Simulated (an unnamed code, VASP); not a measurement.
# VMo2Se4: VASP beside the unnamed code

File POSCAR:

```
VMo2Se4
1.0
    0.0000000000      3.3630230000      0.0000000000
    6.1825170000      0.0000000000      0.0000000000
   -2.7834010000      1.6815120000     -6.0562270000
Se V Mo
4 1 2
Direct
    0.3675000000      0.9726000000      0.2650000000
    0.6325000000      0.0274000000      0.7350000000
    0.8938000000      0.4493000000      0.2124000000
    0.1062000000      0.5507000000      0.7876000000
    0.0000000000      0.0000000000      0.0000000000
    0.2561000000      0.6904000000      0.4878000000
    0.7439000000      0.3096000000      0.5122000000
```

INCAR.step1

```
SYSTEM = VMo2Se4
  PREC = Accurate
  ENCUT = 520
  ISMEAR = -1
  SIGMA = 0.01
  LREAL = .False.
  LASPH = .True.
  NELM = 100
  NBANDS = 42
  GGA = PE
  ALGO = Normal
  EDIFF = 1E-4
  LWAVE = .True.
  LCHARG = .False.
```

The input INCAR.step2:

```
SYSTEM = VMo2Se4
  PREC = Accurate
  ENCUT = 520
  EDIFF = 1E-6
  ISMEAR = -1
  SIGMA = 0.01
  LREAL = .False.
  LASPH = .True.
  NELM = 100
  ALGO = Normal
  ISIF = 2
  LWAVE = .False.
  LCHARG = .True.
  METAGGA = R2SCAN
  LMIXTAU = .True.
  LELF = .True.
  LVHAR = .True.
  NBANDS = 42
  ISTART = 1
```

KPOINTS

```
regular mesh
0
Gamma
  6 3 6
  0 0 0
```

Input for the unnamed code:

```yaml
crystal:
  lattice:
    - [0.0, 3.363023, 0.0]
    - [6.182517, 0.0, 0.0]
    - [-2.783401, 1.681512, -6.056227]
  atoms:
    - { symbol: Se, position: [0.3675, 0.9726, 0.265] }
    - { symbol: Se, position: [0.6325, 0.0274, 0.735] }
    - { symbol: V, position: [0.0, 0.0, 0.0] }
    - { symbol: Se, position: [0.8938, 0.4493, 0.2124] }
    - { symbol: Se, position: [0.1062, 0.5507, 0.7876] }
    - { symbol: Mo, position: [0.2561, 0.6904, 0.4878] }
    - { symbol: Mo, position: [0.7439, 0.3096, 0.5122] }
  symmetry: { tolerance: 0.0003 }
kpoints:
  mp_grid: { grid: [6, 3, 6], shift: [0, 0, 0] }
magnetization:
  spin_polarized: false
scf:
  occupations: { method: fermi_dirac, width: 0.01 }
hamiltonian:
  pseudopotentials: { kind: paw }
  xc: r2scan
basis:
  ecutwfc: 500
output:
  forces: true
  stress: true
  eigenvalues: true
```

Alike in both runs: task single point; functional r2SCAN; k mesh 6 × 3 × 6; occupations fermi-dirac, width 0.01 eV; no spin polarisation.

|  | VASP | unnamed code |
| --- | --- | --- |
| version | VASP 6.6.1 | unnamed code |
| potentials or method | VASP PAW PBE potentials, release 64 (Se, V_sv, Mo_sv) | PAW plane waves |
| plane-wave cutoff (eV) | 520 | 500 |
| valence electrons in the cell | 65 | 105 |

VASP gave:

- gap on the k mesh at the Fermi level (eV): none
- pressure (GPa): 2.2
- rms of the force components (eV/Å): 0.353

Which values does the unnamed code return?

gap on the k mesh at the Fermi level (eV): none; pressure (GPa): 1.9; rms of the force components (eV/Å): 0.351.

VASP's potentials were made for PBE, not for r2SCAN. A gap of «none» marks a metal or a gap that the smearing closes. The functional is the same, so the differences come from potentials, cutoffs and numerics. VASP's potentials hold 65 valence electrons a cell and the unnamed code's 105, so a difference there can come from the potentials and not from the codes.

The k mesh is coarse, so the values compare programs but aren't converged.

Run times:

|  | VASP | unnamed code |
| --- | --- | --- |
| wall time | not given | 33 s |
| run on | 1 core | 1 thread |
| processor | AMD EPYC 9R45 (Zen 5) | Arm Neoverse V2 |
| launch command | `mpirun -np 1 vasp_std > vasp.out` | `dft run input.yaml --threads 1 --pin off --max-ram 2560MiB --backend cpu --events-out ev --progress --plain --runs-dir out` |

Each time is that of a single run on a shared host, so it is rough. A run may also have computed things that aren't shown. The unnamed code was a development build.
